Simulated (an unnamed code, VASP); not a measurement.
**SnO2: VASP beside the unnamed code**

```
Sn O
1.0
     3.16769    0.00000    0.00000
    -1.58384    2.74330    0.00000
     0.00000    0.00000   11.04383
Sn O
2 4
Direct
  0.00000 0.00000 0.50000
  0.00000 0.00000 0.00000
  0.66667 0.33333 0.40179
  0.66667 0.33333 0.09821
  0.33333 0.66667 0.59821
  0.33333 0.66667 0.90179
```

Alike in both runs: task single point; functional PBE; dispersion D3(BJ); k mesh 12 × 12 × 4; occupations gaussian, width 0.05 eV; no spin polarisation.

```csv
,VASP,unnamed code
version,VASP 6.6.1,unnamed code
potentials or method,"VASP PAW PBE potentials, release 64 (Sn_d, O)","scalar-relativistic, plane waves, PAW"
plane-wave cutoff (eV),520,520
valence electrons in the cell,52,52
```

VASP gave:

| Quantity | Value |
| --- | --- |
| gap on the k mesh at the Fermi level (eV) | 2.38 |
| least direct gap on the mesh (eV) | 2.72 |
| pressure (GPa) | -0.4 |
| traceless stress, the component that is largest in VASP (GPa) | -4.83 |
| rms of the force components (eV/Å) | 0.277 |

Task: What did the unnamed code give for the same quantities?

Result: gap on the k mesh at the Fermi level (eV): 2.41; least direct gap on the mesh (eV): 2.74; pressure (GPa): -1.0; traceless stress, the component that is largest in VASP (GPa): -4.56; rms of the force components (eV/Å): 0.306.

Atom by atom the forces differ by 0.028 eV/Å (rms over components).

Time and hardware:

|  | VASP | unnamed code |
| --- | --- | --- |
| wall time | not given | 3.3 s |
| run on | 1 core | 1 thread |
| processor | virtual AMD Turin | AMD EPYC 9R45 (Zen 5) |
| launch command | `mpirun -np 1 vasp_std > vasp.out` | `dft run input.yaml --threads 1 --pin off --max-ram 2048MiB --backend cpu --events-out ev --progress --plain --runs-dir out` |

Each time is that of a single run on a shared host, so it is rough. A run may also have computed things that aren't shown. The unnamed code was a development build.
